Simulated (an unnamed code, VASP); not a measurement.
**Two plane-wave programs on YRe3**

Contents of INCAR:

```
PREC = Accurate ; ENCUT = 520
EDIFF = 1E-6 ; ISMEAR = 0
SIGMA = 0.05 ; LREAL = False
LASPH = True ; NELM = 100
ALGO = Normal ; ISIF = 2
LWAVE = False ; LCHARG = False
GGA = PE ; NBANDS = 24
```

Contents of KPOINTS:

```
regular mesh
0
Gamma
  8 8 8
```

Contents of POSCAR:

```
YRe3
1.0
    4.1143635288      0.0000000000      0.0000000000
    0.0000000000      4.1143635288      0.0000000000
    0.0000000000      0.0000000000      4.1143635288
Y Re
1 3
Direct
    0.0000000000      0.0000000000      0.0000000000
    0.0000000000      0.5000000000      0.5000000000
    0.5000000000      0.5000000000      0.0000000000
    0.5000000000      0.0000000000      0.5000000000
```

Input for the unnamed code:

```yaml
crystal:
  lattice:
    - [4.1143635288, 0.0, 0.0]
    - [0.0, 4.1143635288, 0.0]
    - [0.0, 0.0, 4.1143635288]
  atoms:
    - { symbol: "Y", position: [0.0, 0.0, 0.0] }
    - { symbol: Re, position: [0.0, 0.5, 0.5] }
    - { symbol: Re, position: [0.5, 0.5, 0.0] }
    - { symbol: Re, position: [0.5, 0.0, 0.5] }
basis:
  ecutwfc: 420
  ecutrho_ratio: 4
kpoints:
  mp_grid: { grid: [8, 8, 8] }
hamiltonian:
  xc: pbe
scf:
  occupations: { method: gaussian, width: 0.05 }
output:
  forces: true
  stress: true
  eigenvalues: true
```

Alike in both runs: task single point; functional PBE; k mesh 8 × 8 × 8; occupations gaussian, width 0.05 eV; no spin polarisation.

```csv
,VASP,unnamed code
version,VASP 6.6.1,unnamed code
potentials or method,"VASP PAW PBE potentials, release 64 (Y_sv, Re)","scalar-relativistic, plane waves, PAW"
plane-wave cutoff (eV),520,420
valence electrons in the cell,32,56
```

|  | VASP | unnamed code | unnamed code less VASP |
| --- | --- | --- | --- |
| gap on the k mesh at the Fermi level (eV) | none | none | - |
| pressure (GPa) | -0.4 | 0.0 | +0.43 |

A gap of «none» marks a metal or a gap that the smearing closes. VASP's potentials hold 32 valence electrons a cell and the unnamed code's 56, so a difference there can come from the potentials and not from the codes.

Spin-orbit coupling is off throughout.

Cost of the runs:

- unnamed code: 2 s of wall time on 2 threads of an Arm Neoverse V2, started by `dft run input.yaml --threads 2 --pin off --max-ram 2662MiB --backend cpu --events-out ev --progress --plain --runs-dir out`.

Each time is that of a single run on a shared host, so it is rough. A run may also have computed things that aren't shown. The unnamed code was a development build. These times show the scale of the cost.
